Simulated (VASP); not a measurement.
A run of VASP 6.6.1 is set up as follows.

The input INCAR:

```
SYSTEM = AlB2N3
PREC = Accurate
ENCUT = 520
EDIFF = 1E-7
ISMEAR = 0
SIGMA = 0.02
LREAL = .False.
LASPH = .True.
NELM = 80
ALGO = Normal
ISIF = 2
LWAVE = .False.
LCHARG = .False.
GGA = PE
NBANDS = 36
```

Contents of KPOINTS:

```
Automatic mesh
0
Gamma
  8 6 4
  0 0 0
```

File POSCAR:

```
AlB2N3
1.0
    3.3621758037     -0.0012597088      0.0033734482
   -0.3159350599      5.0315713575      0.0023652482
   -0.7684991162     -0.8651015585      6.8388022985
Al B N
2 4 6
Direct
    0.0395226918      0.2142710563      0.6834674704
    0.5793131651      0.7148361072      0.8392485881
    0.2719402161      0.0033335586      0.0538218296
    0.2488429737      0.5234226528      0.1911238701
    0.7385835091      0.2820742368      0.3152866530
    0.7724896343      0.8093389210      0.3094515075
    0.8707164675      0.0630616552      0.4155360805
    0.9680378348      0.5541066418      0.3309463480
    0.0839217720      0.9267851736      0.8511101546
    0.5615299485      0.3820422853      0.7221014426
    0.4041809733      0.2587906555      0.1576503283
    0.4609207935      0.7679370561      0.1302557067
```

Potentials or basis: VASP PAW PBE potentials, release 64 (Al, B, N).

The run is started by

```bash
$ cat potpaw_PBE.64/Al/POTCAR potpaw_PBE.64/B/POTCAR potpaw_PBE.64/N/POTCAR > POTCAR
$ mpirun -np 1 vasp_std > vasp.out
```

Problem. What does it give for the pressure?

Solution. 0.0 GPa.

Problem. Predict the largest force.

Solution. 0.034 eV/Å.

Problem. Estimate the band gap on the k mesh.

Solution. 2.31 eV (least direct gap 2.60 eV).

Forces on the atoms (eV/Å):
```
Al  -0.001 -0.013 -0.012
Al   0.006  0.019  0.018
B    0.001  0.018  0.010
B    0.006  0.001 -0.011
B    0.002  0.008  0.017
B    0.013  0.001  0.023
N    0.004 -0.009  0.021
N   -0.004  0.004 -0.004
N   -0.020  0.002 -0.028
N   -0.001 -0.015 -0.008
N   -0.007 -0.014 -0.009
N    0.003 -0.002 -0.017
```

A k mesh can miss the band edges.

The PBE single point behind this (12 atoms in its input) needed 4.3 min of wall time on one MPI rank of Intel Xeon 6975P-C (Granite Rapids). The host was shared with other jobs, which can slow a run.
